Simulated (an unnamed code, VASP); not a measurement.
# One calculation of GaN, two programs

INCAR

```
SYSTEM = GaN
PREC = Accurate ; ENCUT = 520
EDIFF = 1E-6 ; ISMEAR = 0
SIGMA = 0.04 ; LREAL = .FALSE.
LASPH = .TRUE. ; NELM = 120
ALGO = Normal ; ISIF = 2
LWAVE = .FALSE. ; LCHARG = .FALSE.
LDIPOL = .TRUE. ; IDIPOL = 3
DIPOL = 0.5 0.5 0.661 ; GGA = PS
IVDW = 13 ; NBANDS = 16
GGA_COMPAT = .FALSE. ; NELMDL = -8
```

KPOINTS

```
Automatic mesh
0
G
  12 12 1
  0 0 0
```

File POSCAR:

```
GaN
1.0
    3.2137710418      0.0000000000      0.0000000000
   -1.6068855209      2.7832073642      0.0000000000
    0.0000000000      0.0000000000     21.5600000000
Ga N
1 1
Direct
    0.3333333333      0.6666666667      0.6604321702
    0.6666666667      0.3333333333      0.6612472708
```

Input for the unnamed code:

```yaml
crystal:
  lattice:
    - [3.2137711553, 0.0, 0.0]
    - [-1.6068855777, 2.7832074624, 0.0]
    - [0.0, 0.0, 21.56]
  atoms:
    - { symbol: Ga, position: [0.3333333333, 0.6666666667, 0.6604321709] }
    - { symbol: "N", position: [0.6666666667, 0.3333333333, 0.6612472706] }
basis:
  ecutwfc: 420
kpoints:
  mp_grid: { grid: [12, 12, 1] }
hamiltonian:
  xc: pbesol
  dispersion: d4
  pseudopotentials: { kind: paw, paw: { folder: soft_1 } }
scf:
  occupations: { method: gaussian, width: 0.04 }
  n_extra_bands: 6
  max_iter: 160
output:
  forces: true
  eigenvalues: true
  write_density: true
  write_potential: true
  elf: true
  volumetric_format: npy
efield:
  axis: 3
  dipole_correction: true
```

Alike in both runs: task single point; functional PBEsol; dispersion D4; k mesh 12 × 12 × 1; occupations gaussian, width 0.04 eV; no spin polarisation.

|  | VASP | unnamed code |
| --- | --- | --- |
| version | VASP 6.6.1 | unnamed code |
| potentials or method | VASP PAW PBE potentials, release 64 (Ga_d, N), cutoff 520 eV | scalar-relativistic, plane waves, PAW |
| valence electrons in the cell | 18 | 18 |

VASP gave:

```
gap on the k mesh at the Fermi level (eV) : 2.16
least direct gap on the mesh (eV)         : 2.49
rms of the force components (eV/Å)        : 0.040
```

Question: Which values does the unnamed code return?

Answer: gap on the k mesh at the Fermi level (eV): 2.16; least direct gap on the mesh (eV): 2.47; rms of the force components (eV/Å): 0.040.

VASP's potentials were made for PBE, not for PBEsol, and the unnamed code warns of the same on its side. Atom by atom the forces differ by 0.001 eV/Å (rms over components). The unnamed code's warnings: xc potential rough in thin density.

Time and hardware:

- unnamed code: 2.8 s of wall time on 2 threads of an Intel Xeon Platinum 8488C (Sapphire Rapids), started by `dft run input.yaml --threads 2 --pin off --max-ram 5120MiB --backend cpu --events-out ev --progress --plain --runs-dir out`.

Each run was timed once on a host shared with other jobs, which can slow it. A time includes anything else that the run computed. The unnamed code was a development build.
